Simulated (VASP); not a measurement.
# H5Pt2 (P4mm) in VASP: further runs, part 2 of 2

VASP 6.6.1.

## 3. Relaxation of cell and atoms, PBE

This run uses another cell than the first one, of 9.80 Å³/atom.

The input, INCAR:

```
SYSTEM = H5Pt2
PREC = Accurate
ENCUT = 600
EDIFF = 1E-7
ISMEAR = 0
SIGMA = 0.1
LREAL = .FALSE.
LASPH = .TRUE.
NELM = 100
ALGO = Normal
ISIF = 3
LWAVE = .FALSE.
LCHARG = .FALSE.
GGA = PE
IBRION = 2
NSW = 100
EDIFFG = -0.01
```

The input, KPOINTS:

```
Automatic mesh
0
G
  10 10 10
  0 0 0
```

The input, POSCAR:

```
H5Pt2
1.0
    3.9846989085      0.0000000000      0.0000000000
    0.0000000000      3.9846989085      0.0000000000
    0.0000000000      0.0000000000      4.3197138028
H Pt
5 2
Direct
    0.7521031853      0.7521031853      0.8905481534
    0.2478968147      0.2478968147      0.8905481534
    0.2478968147      0.7521031853      0.8905481534
    0.7521031853      0.2478968147      0.8905481534
    0.5000000000      0.5000000000      0.3029206433
    0.5000000000      0.0000000000      0.1192405965
    0.0000000000      0.5000000000      0.1192405965
```

Potentials or basis: VASP PAW PBE potentials, release 64 (H, Pt).

Started as:

```bash
> cat potpaw_PBE.64/H/POTCAR potpaw_PBE.64/Pt/POTCAR > POTCAR
> mpirun -np 1 vasp_std > vasp.out
```

OUTCAR:

```text
SYSTEM = H5Pt2
   PREC = Accurate
   ENCUT = 600
   EDIFF = 1E-7
   ISMEAR = 0
   LREAL = .FALSE.
   LASPH = .TRUE.
   NELM = 100
   ISIF = 3
   GGA = PE
   IBRION = 2
   NSW = 100
   EDIFFG = -0.01

 ion  position               nearest neighbor table
   1  0.752  0.752  0.891-   6 1.72   7 1.72
   2  0.248  0.248  0.891-   6 1.72   7 1.72
   3  0.248  0.752  0.891-   6 1.72   7 1.72
   4  0.752  0.248  0.891-   6 1.72   7 1.72
   5  0.500  0.500  0.303-   6 2.14   7 2.14   6 2.14   7 2.14
   6  0.500  0.000  0.119-   1 1.72   2 1.72   3 1.72   4 1.72   5 2.14   5 2.14   7 2.82   7 2.82
                             7 2.82   7 2.82
   7  0.000  0.500  0.119-   1 1.72   2 1.72   3 1.72   4 1.72   5 2.14   5 2.14   6 2.82   6 2.82
                             6 2.82   6 2.82

  LATTYP: Found a simple tetragonal cell.
 ALAT       =     3.9846989085
 C/A-ratio  =     1.0840753347

  Lattice vectors:

 A1 = (   3.9846989085,   0.0000000000,   0.0000000000)
[... 775 lines left out ...]
[... ionic steps 4 to 21 ...]

--------------------------------------- Ionic step       22  -------------------------------------------

 number of electron      25.0000004 magnetization

------------------------ aborting loop because EDIFF is reached ----------------------------------------
[... 77 lines left out ...]
--------------------------------------- Ionic step       24  -------------------------------------------

 number of electron      25.0000004 magnetization

 Free energy of the ion-electron system (eV)
  ---------------------------------------------------
  ext. energy  EPLUGINS =         0.00000000
  ---------------------------------------------------
  free energy    TOTEN  =       -27.33978770 eV

  energy without entropy =      -27.33326838  energy(sigma->0) =      -27.33652804

 E-fermi :   4.6666     XC(G=0): -10.2623

 val. band max:        4.6478136532   @ k =   0.5000   0.4000   0.3000
 cond. band min:       4.6713606507   @ k =   0.3000   0.1000   0.2000
 fundamental gap:      0.0235469975
 Fermi energy:         4.6666208429

 k-point     1 :       0.0000    0.0000    0.0000
  band No.  band energies     occupation
      1      -6.4912      2.00000
      2      -2.8452      2.00000
      3      -2.3031      2.00000
      4      -2.0228      2.00000
      5      -2.0228      2.00000
      6      -0.3248      2.00000
[... 481 lines left out ...]
  FREE ENERGIE OF THE ION-ELECTRON SYSTEM (eV)
  ---------------------------------------------------
  free  energy   TOTEN  =       -27.3397877048 eV

  energy  without entropy=      -27.3332683797  energy(sigma->0) =      -27.33652804

 reached required accuracy - stopping structural energy minimisation
```

CONTCAR:

```text
H5Pt2
   1.00000000000000
     3.9849158539446288    0.0000000000000000   -0.0000000000000000
     0.0000000000000000    3.9849158539446288   -0.0000000000000000
     0.0000000000000000   -0.0000000000000000    4.0789613505721682
  H               Pt
     5     2
Direct
     0.7539652205276918    0.7539652205276918    0.8833698168109292
     0.2460347794723084    0.2460347794723084    0.8833698168109292
     0.2460347794723084    0.7539652205276918    0.8833698168109292
     0.7539652205276918    0.2460347794723084    0.8833698168109292
     0.5000000000000000    0.5000000000000000    0.3145961109289183
     0.5000000000000000    0.0000000000000000    0.1277595358636760
     1.0000000000000000    0.5000000000000000    0.1277595358636760

  0.00000000E+00  0.00000000E+00  0.00000000E+00
  0.00000000E+00  0.00000000E+00  0.00000000E+00
  0.00000000E+00  0.00000000E+00  0.00000000E+00
  0.00000000E+00  0.00000000E+00  0.00000000E+00
  0.00000000E+00  0.00000000E+00  0.00000000E+00
  0.00000000E+00  0.00000000E+00  0.00000000E+00
  0.00000000E+00  0.00000000E+00  0.00000000E+00
```

Run time: 10 min. Hardware: 1 thread of Intel Xeon 6975P-C (Granite Rapids), shared host; peak memory 0.32 GiB.

Results:

| Item | Value |
| --- | --- |
| Free energy | -27.3398 eV |
| Relaxed volume | 9.25 Å³/atom |
| Relaxed cell | a = 3.985 Å, b = 3.985 Å, c = 4.079 Å, α = 90.00°, β = 90.00°, γ = 90.00° |
| Space group after relaxing (to 0.1 Å) | P4mm (No. 99) |
| Energy gained by relaxing | 1.0 meV/atom |
| Ionic steps | 24 |
| Pressure after relaxing | 0.0 GPa |
| Largest force after relaxing | 0.006 eV/Å |
| Band gap on the k mesh | zero (an odd number of electrons rules out a gap without spin polarisation) |

Forces on the atoms (eV/Å):
```
H   -0.002 -0.002  0.003
H    0.002  0.002  0.003
H    0.002 -0.002  0.003
H   -0.002  0.002  0.003
H    0.000  0.000 -0.006
Pt   0.000  0.000 -0.003
Pt   0.000  0.000 -0.003
```

Step by step:
| step | energy change (eV) | largest force (eV/Å) | pressure (GPa) | volume (Å³) |
| --- | --- | --- | --- | --- |
| 1 | 0.0000 | 0.0787 | -0.03 | 68.59 |
| 2 | -0.0005 | 0.0144 | -0.35 | 68.57 |
| 3 | -0.0005 | 0.0129 | -0.42 | 68.57 |
| 4 | -0.0010 | 0.0110 | -0.29 | 68.39 |
| 5 | -0.0015 | 0.0216 | -0.01 | 68.02 |
| 6 | -0.0015 | 0.0298 | 0.08 | 67.89 |
| 7 | -0.0021 | 0.0357 | 0.08 | 67.74 |
| 8 | -0.0033 | 0.0524 | 0.06 | 67.28 |
| 9 | -0.0041 | 0.0815 | 0.05 | 66.37 |
| 10 | -0.0047 | 0.0749 | -0.23 | 66.18 |
| 11 | -0.0048 | 0.0665 | -0.57 | 65.94 |
| 12 | -0.0050 | 0.0635 | -0.54 | 65.79 |
| 13 | -0.0057 | 0.0620 | -0.44 | 65.36 |
| 14 | -0.0063 | 0.0559 | -0.20 | 64.49 |
| 15 | -0.0065 | 0.0362 | 0.00 | 64.51 |
| 16 | -0.0065 | 0.0363 | 0.10 | 64.51 |
| 17 | -0.0066 | 0.0324 | 0.07 | 64.55 |
| 18 | -0.0067 | 0.0208 | -0.01 | 64.65 |
| 19 | -0.0068 | 0.0085 | -0.18 | 64.85 |
| 20 | -0.0068 | 0.0093 | -0.12 | 64.77 |
| 21 | -0.0069 | 0.0130 | -0.03 | 64.76 |
| 22 | -0.0069 | 0.0201 | 0.05 | 64.74 |
| 23 | -0.0069 | 0.0226 | 0.08 | 64.74 |
| 24 | -0.0070 | 0.0062 | -0.04 | 64.77 |

Final structure:
```
CELL_PARAMETERS angstrom
3.98492 0.00000 0.00000
0.00000 3.98492 0.00000
0.00000 0.00000 4.07896
ATOMIC_POSITIONS crystal
H 0.75397 0.75397 0.88337
H 0.24603 0.24603 0.88337
H 0.24603 0.75397 0.88337
H 0.75397 0.24603 0.88337
H 0.50000 0.50000 0.31460
Pt 0.50000 0.00000 0.12776
Pt 0.00000 0.50000 0.12776
```

Caveat: spin-orbit coupling is left out, which moves the levels of the heavy elements; an odd number of electrons without spin polarisation forces a metal; a magnetic or distorted state may lie lower.

The gap in the log of VASP goes by the Fermi energy; the results here count the filled bands.